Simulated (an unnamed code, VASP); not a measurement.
## Two plane-wave programs on Hg

```
Hg
1.0
     1.94588    1.12345    2.03585
    -1.94588    1.12345    2.03585
     0.00000   -2.24690    2.03585
Hg
1
Direct
  0.00000 0.00000 0.00000
```

Alike in both runs: functional r2SCAN; k mesh 18 × 18 × 18; occupations fermi-dirac, width 0.05 eV; no spin polarisation.

The unnamed code relaxed the structure, and its values are those at the end. VASP's run is a single point on that final structure, the one shown.

|  | VASP | unnamed code |
| --- | --- | --- |
| version | VASP 6.6.1 | unnamed code |
| potentials or method | VASP PAW PBE potentials, release 64 (Hg) | PAW with the unnamed code's default frozen-core files, scalar-relativistic |
| plane-wave cutoff (eV) | 520 | 500 |
| valence electrons in the cell | 12 | 20 |

The unnamed code gave:

```
pressure (GPa) : 0.0
```

Which values does VASP return?

Pressure (GPa): 0.4.

VASP's potentials were made for PBE, not for r2SCAN. VASP's potentials hold 12 valence electrons a cell and the unnamed code's 20, so a difference there can come from the potentials and not from the codes.

Spin-orbit coupling is off throughout.

Time and hardware:

- unnamed code: 72 s of wall time on 1 thread of an Intel Xeon 6975P-C (Granite Rapids), started by `dft run input.yaml --threads 1 --pin off --max-ram 3072MiB --backend cpu --events-out ev --progress --plain --runs-dir out`.

Each run was timed once on a shared host, so it is rough. The unnamed code's time covers its whole relaxation, of 9 steps. The unnamed code was a development build.
